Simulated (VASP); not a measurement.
# AcAs in VASP: single point with PBE

Aim: the single point of AcAs with PBE.

Program: VASP 6.6.1. These are calculated values, not measurements. Logs are shortened: lines on timing, memory, paths and dates and some standing lists are left out, and cuts for length are marked.

## Step 1: The cell of the first run

The typed cell holds 8 atoms: a = 4.431 Å, b = 4.431 Å, c = 15.489 Å, α = 90.00°, β = 90.00°, γ = 120.00°.

## Step 2: Single point, PBE

INCAR

```
PREC = Accurate
ENCUT = 500
EDIFF = 1E-6
ISMEAR = 0
SIGMA = 0.05
LREAL = False
LASPH = True
NELM = 200
ALGO = Normal
ISIF = 2
LWAVE = False
LCHARG = False
GGA = PE
NBANDS = 42
GGA_COMPAT = False
LMAXMIX = 6
```

KPOINTS

```
regular mesh
0
Gamma
  7 7 2
```

POSCAR

```
AcAs
1.0
    4.4310684624      0.0000795253     -0.0000563464
   -2.2154653603      3.8372936185      0.0000052520
   -0.0001971293     -0.0000925959     15.4891596936
Ac As
4 4
Direct
    0.3357244363      0.6644488848      0.1261724630
    0.6689873055      0.3311269268      0.3761690600
    0.3357378400      0.6645224509      0.6261725696
    0.6689710571      0.3310225340      0.8761725533
    0.0025230949     -0.0020332086      0.0011410532
    0.0022186894     -0.0023653899      0.2511351468
    0.0025289278     -0.0020277343      0.5011440226
    0.0021977932     -0.0023694918      0.7511467242
```

Potentials or basis: VASP PAW PBE potentials, release 64 (Ac, As).

Run with:

```sh
$ cat potpaw_PBE.64/Ac/POTCAR potpaw_PBE.64/As/POTCAR > POTCAR
$ mpirun -np 1 vasp_std > vasp.out
```

OUTCAR:

```text
PREC = Accurate
   ENCUT = 500
   EDIFF = 1E-6
   ISMEAR = 0
   LREAL = False
   LASPH = True
   NELM = 200
   ISIF = 2
   GGA = PE

 ion  position               nearest neighbor table
   1  0.336  0.664  0.126-   6 3.21   5 3.21   6 3.21   6 3.21   5 3.21   5 3.21
   2  0.669  0.331  0.376-   7 3.21   7 3.21   6 3.21   7 3.21   6 3.21   6 3.21
   3  0.336  0.665  0.626-   8 3.21   8 3.21   7 3.21   7 3.21   8 3.21   7 3.21
   4  0.669  0.331  0.876-   5 3.21   5 3.21   8 3.21   8 3.21   5 3.21   8 3.21
   5  0.003  0.998  0.001-   4 3.21   4 3.21   1 3.21   1 3.21   4 3.21   1 3.21
   6  0.002  0.998  0.251-   1 3.21   1 3.21   2 3.21   1 3.21   2 3.21   2 3.21
   7  0.003  0.998  0.501-   2 3.21   2 3.21   3 3.21   3 3.21   2 3.21   3 3.21
   8  0.002  0.998  0.751-   3 3.21   3 3.21   4 3.21   4 3.21   3 3.21   4 3.21

  LATTYP: Found a simple monoclinic cell.
 ALAT       =     4.4309264356
 B/A-ratio  =     3.4956932642
 C/A-ratio  =     2.6457623298
 COS(beta)  =    -0.9449068817

  Lattice vectors:

 A1 = (  -2.2154653603,   3.8372936185,   0.0000052520)
 A2 = (   0.0001971293,   0.0000925959, -15.4891596936)
 A3 = (   2.2153276185, -11.5119603808,   0.0000405904)

Analysis of symmetry for initial positions (statically):
=====================================================================
 Subroutine PRICEL returns:
 Original cell was already a primitive cell.

 Routine SETGRP: Setting up the symmetry group for a
 simple monoclinic supercell.

 Subroutine GETGRP returns: Found  1 space group operations
 (whereof  1 operations were pure point group operations)
 out of a pool of  4 trial point group operations.

The static configuration has the point symmetry C_1 .

Analysis of symmetry for dynamics (positions and initial velocities):
=====================================================================
 Subroutine PRICEL returns:
 Original cell was already a primitive cell.

 Routine SETGRP: Setting up the symmetry group for a
 simple monoclinic supercell.

 Subroutine GETGRP returns: Found  1 space group operations
 (whereof  1 operations were pure point group operations)
 out of a pool of  4 trial point group operations.

The dynamic configuration has the point symmetry C_1 .

 Subroutine INISYM returns: Found  1 space group operations
 (whereof  1 operations are pure point group operations),
 and found     1 'primitive' translations

----------------------------------------------------------------------------------------

                                     Primitive cell

  volume of cell :     263.3697

  direct lattice vectors                    reciprocal lattice vectors
     4.431068462  0.000079525 -0.000056346     0.225676865  0.130294767  0.000003651
    -2.215465360  3.837293618  0.000005252    -0.000004677  0.260597634  0.000001558
    -0.000197129 -0.000092596 15.489159694     0.000000821  0.000000386  0.064561282

  length of vectors
     4.431068463  4.430926436 15.489159695     0.260589281  0.260597634  0.064561282

  position of ions in fractional coordinates (direct lattice)
     0.335724436  0.664448885  0.126172463
     0.668987305  0.331126927  0.376169060
     0.335737840  0.664522451  0.626172570
     0.668971057  0.331022534  0.876172553
     0.002523095  0.997966791  0.001141053
     0.002218689  0.997634610  0.251135147
     0.002528928  0.997972266  0.501144023
     0.002197793  0.997630508  0.751146724

  ion indices of the primitive-cell ions
   primitive index   ion index
                 1           1
                 2           2
                 3           3
                 4           4
                 5           5
                 6           6
                 7           7
                 8           8

----------------------------------------------------------------------------------------

 KPOINTS: regular mesh

Automatic generation of k-mesh.
 Grid dimensions read from file:
 generate k-points for:    7    7    2

 Generating k-lattice:

  Cartesian coordinates                     Fractional coordinates (reciprocal lattice)
     0.032239552  0.018613538  0.000000522     0.142857143 -0.000000000  0.000000000
    -0.000000668  0.037228233  0.000000223     0.000000000  0.142857143  0.000000000
     0.000000410  0.000000193  0.032280641     0.000000000  0.000000000  0.500000000

  Length of vectors
     0.037227040  0.037228233  0.032280641

  Shift w.r.t. Gamma in fractional coordinates (k-lattice)
     0.000000000  0.000000000  0.000000000

 Subroutine IBZKPT returns following result:
 ===========================================

 Found     50 irreducible k-points:

 Following reciprocal coordinates:
            Coordinates               Weight
  0.000000  0.000000  0.000000      1.000000
  0.142857 -0.000000 -0.000000      2.000000
  0.285714 -0.000000  0.000000      2.000000
  0.428571  0.000000  0.000000      2.000000
 -0.000000  0.142857  0.000000      2.000000
  0.142857  0.142857 -0.000000      2.000000
[... 16 lines left out ...]
 -0.428571  0.428571  0.000000      2.000000
 -0.285714  0.428571  0.000000      2.000000
 [... further k-points ...]
   k-points           NKPTS =     50   k-points in BZ     NKDIM =     50   number of bands    NBANDS=     42
   number of dos      NEDOS =    301   number of ions     NIONS =      8
   total plane-waves  NPLWV = 122880
   dimension x,y,z NGX =    32 NGY =   32 NGZ =  120
   dimension x,y,z NGXF=    64 NGYF=   64 NGZF=  240
   ions per type =               4   4
   NGX,Y,Z   is equivalent  to a cutoff of  12.01, 12.01, 12.88 a.u.
   NGXF,Y,Z  is equivalent  to a cutoff of  24.01, 24.01, 25.76 a.u.
 SYSTEM =  unknown system
   PREC   = accura    normal or accurate (medium, high low for compatibility)
   ISTART =      0    job   : 0-new  1-cont  2-samecut
   ICHARG =      2    charge: 1-file 2-atom 10-const
   ISPIN  =      1    spin polarized calculation?
   LNONCOLLINEAR =      F non collinear calculations
   LSORBIT =      F    spin-orbit coupling
   LASPH  =      T    aspherical Exc in radial PAW
   ENCUT  =  500.0 eV  36.75 Ry    6.06 a.u.   8.08  8.08 28.24*2*pi/ulx,y,z
   NELM   =    200;   NELMIN=  2; NELMDL= -5     # of ELM steps
   EDIFF  = 0.1E-05   stopping-criterion for ELM
   LREAL  =      F    real-space projection
   EDIFFG = 0.1E-04   stopping-criterion for IOM
   NSW    =      0    number of steps for IOM
   IBRION =     -1    ionic relax: 0-MD 1-quasi-New 2-CG
   NFREE  =      0    steps in history (QN), initial steepest desc. (CG)
   ISIF   =      2    stress and relaxation
   ISYM   =      2    0-nonsym 1-usesym 2-fastsym
   POTIM  = 0.5000    time-step for ionic-motion
   TEBEG  =    0.0;   TEEND  =   0.0 temperature during run
   PSTRESS=    0.0 pullay stress
   NELECT =      64.0000    total number of electrons
   NUPDOWN=      -1.0000    fix difference up-down
   EMIN   =  10.00;   EMAX   =-10.00  energy-range for DOS
   EFERMI =   0.00;   METHOD = LEGACY
   ISMEAR =     0;   SIGMA  =   0.05  broadening in eV -4-tet -1-fermi 0-gaus
   EFERMI_NEDOS =   21; number of points for ismear=-14 and -15
   IALGO  =     38    algorithm
   IMIX   =      4    mixing-type and parameters
     AMIX     =   0.40;   BMIX     =  1.00
     AMIX_MAG =   1.60;   BMIX_MAG =  1.00
  volume/ion in A,a.u.               =      32.92       222.16
  Fermi-wavevector in a.u.,A,eV,Ry     =   1.021597  1.930538 14.199858  1.043660
  Thomas-Fermi vector in A             =   2.155230
   LORBIT       =      0    0 simple, 1 ext, 2 COOP (PROOUT), +10 PAW based schemes
   GGA     = PE    functional components
   LHFCALC =     F    Hartree Fock is set to
   AEXX    =    0.0000 exact exchange contribution
   IVDW    =     0    specifies the selected vdW correction
   LEPSILON=     F    determine dielectric tensor
   LRPA    =     F    only Hartree local field effects (RPA)
 non-spin polarized calculation
 Gauss-broadening in eV      SIGMA  =   0.05
  energy-cutoff  :      500.00
  volume of cell :      263.37
 maximum number of plane-waves:      6716
   NGX = 17   NGY = 17   NGZ = 57

 number of electron      64.0000000 magnetization

 Free energy of the ion-electron system (eV)
  ---------------------------------------------------
  ext. energy  EPLUGINS =         0.00000000
  ---------------------------------------------------
  free energy    TOTEN  =       -45.98157962 eV

  energy without entropy =      -45.97979945  energy(sigma->0) =      -45.98068954

 E-fermi :   5.3400     XC(G=0):  -9.4664

 val. band max:        5.2686625134   @ k =   0.0000   0.4286   0.0000
 cond. band min:       5.3679747675   @ k =   0.1429  -0.0000  -0.0000
 fundamental gap:      0.0993122542
 Fermi energy:         5.3400487321

 k-point     1 :       0.0000    0.0000    0.0000
  band No.  band energies     occupation
      1     -29.7098      2.00000
      2     -29.7029      2.00000
      3     -29.7028      2.00000
      4     -29.6959      2.00000
      5      -9.9497      2.00000
      6      -9.6603      2.00000
[... 34 lines left out ...]
     41       7.6524      0.00000
     42       8.0521      0.00000

 k-point     2 :       0.1429   -0.0000   -0.0000
  band No.  band energies     occupation
      1     -29.7060      2.00000
      2     -29.6997      2.00000
      3     -29.6996      2.00000
      4     -29.6933      2.00000
      5      -9.8882      2.00000
      6      -9.6593      2.00000
[... 34 lines left out ...]
     41       8.0389      0.00000
     42       8.0478      0.00000

 k-point     3 :       0.2857   -0.0000    0.0000
  band No.  band energies     occupation
      1     -29.6971      2.00000
      2     -29.6925      2.00000
      3     -29.6924      2.00000
      4     -29.6877      2.00000
      5      -9.7583      2.00000
      6      -9.7583      2.00000
[... 34 lines left out ...]
     41       8.3512      0.00000
     42       8.4531      0.00000

 k-point     4 :       0.4286    0.0000    0.0000
  band No.  band energies     occupation
      1     -29.6894      2.00000
      2     -29.6867      2.00000
      3     -29.6866      2.00000
      4     -29.6839      2.00000
      5      -9.9587      2.00000
      6      -9.8969      2.00000
[... 844 lines left out ...]
     41       8.9598      0.00000
     42       9.3102      0.00000

 k-point    23 :      -0.4286    0.4286    0.0000
  band No.  band energies     occupation
      1     -29.6894      2.00000
      2     -29.6867      2.00000
      3     -29.6866      2.00000
      4     -29.6839      2.00000
      5      -9.9586      2.00000
      6      -9.8969      2.00000
[... 34 lines left out ...]
     41       9.2446      0.00000
     42       9.3382      0.00000

 k-point    24 :      -0.2857    0.4286    0.0000
  band No.  band energies     occupation
      1     -29.6912      2.00000
      2     -29.6880      2.00000
      3     -29.6879      2.00000
      4     -29.6847      2.00000
      5      -9.8744      2.00000
      6      -9.8248      2.00000
[... 34 lines left out ...]
     41       9.1191      0.00000
     42       9.4063      0.00000

 [... further k-points ...]
[... 5 lines left out ...]
  --------------------------------------------------------------------------------------
  -------------------------------------------------------------------------------------
  Total        0.0594903      0.0582901      0.0354369     -0.0006095      0.0006664      0.0014758
  in kB        0.3619018      0.3546004      0.2155758     -0.0037076      0.0040537      0.0089779
  external PRESSURE =       0.3106927 kB  Pullay stress =       0.0000000 kB

 VOLUME and BASIS-vectors are now :
 -----------------------------------------------------------------------------
  energy-cutoff  :      500.00
  volume of cell :      263.37
      direct lattice vectors                 reciprocal lattice vectors
     4.431068462  0.000079525 -0.000056346     0.225676865  0.130294767  0.000003651
    -2.215465360  3.837293618  0.000005252    -0.000004677  0.260597634  0.000001558
    -0.000197129 -0.000092596 15.489159694     0.000000821  0.000000386  0.064561282

 POSITION                                       TOTAL-FORCE (eV/Angst)
 -----------------------------------------------------------------------------------
      0.01553      2.54970      1.95429        -0.000461      0.000318     -0.001338
      2.23065      1.27065      5.82651         0.000912      0.000048     -0.000615
      0.01533      2.54994      9.69887        -0.000172     -0.000849     -0.000709
      2.23071      1.27020     13.57114         0.000053      0.001623     -0.000704
     -2.19978      3.82949      0.01768        -0.000478     -0.002222      0.000969
     -2.20044      3.82819      3.88988         0.000391      0.001117      0.001484
     -2.19987      3.82947      7.76230        -0.001036     -0.000976      0.000507
     -2.20063      3.82813     11.63464         0.000792      0.000941      0.000405
 -----------------------------------------------------------------------------------
    total drift:                                0.000009     -0.000003      0.000267

  FREE ENERGIE OF THE ION-ELECTRON SYSTEM (eV)
  ---------------------------------------------------
  free  energy   TOTEN  =       -45.9815796197 eV

  energy  without entropy=      -45.9797994507  energy(sigma->0) =      -45.98068954
```

It took 19 min on 1 thread of Intel Xeon 8259CL, shared host; peak memory 0.64 GiB.

Results:

```yaml
Free_energy: -45.9816 eV
Pressure: 0.0 GPa
Band_gap_on_the_k_mesh: zero (bands 32 and 33 overlap by 0.34 eV)
```

Forces on the atoms (eV/Å):
```
Ac   0.000  0.000 -0.001
Ac   0.001  0.000 -0.001
Ac   0.000 -0.001 -0.001
Ac   0.000  0.002 -0.001
As   0.000 -0.002  0.001
As   0.000  0.001  0.001
As  -0.001 -0.001  0.001
As   0.001  0.001  0.000
```

Levels at points of the mesh, in eV from the Fermi level:
| k point | band 28 | band 29 | band 30 | band 31 | band 32 | band 33 | band 34 | band 35 | band 36 | band 37 |
| --- | --- | --- | --- | --- | --- | --- | --- | --- | --- | --- |
| (0.00, 0.00, 0.00) | -1.21 | -1.21 | -0.89 | -0.89 | 0.27 | 0.90 | 1.05 | 1.65 | 1.65 | 2.08 |
| (0.00, 0.00, 0.50) | -1.02 | -1.01 | -1.01 | -1.01 | -1.01 | 1.29 | 1.29 | 2.02 | 2.02 | 2.02 |

Caveat: spin-orbit coupling is left out, which moves the levels of the heavy elements.

The gap in the log of VASP goes by the Fermi energy; the results here count the filled bands.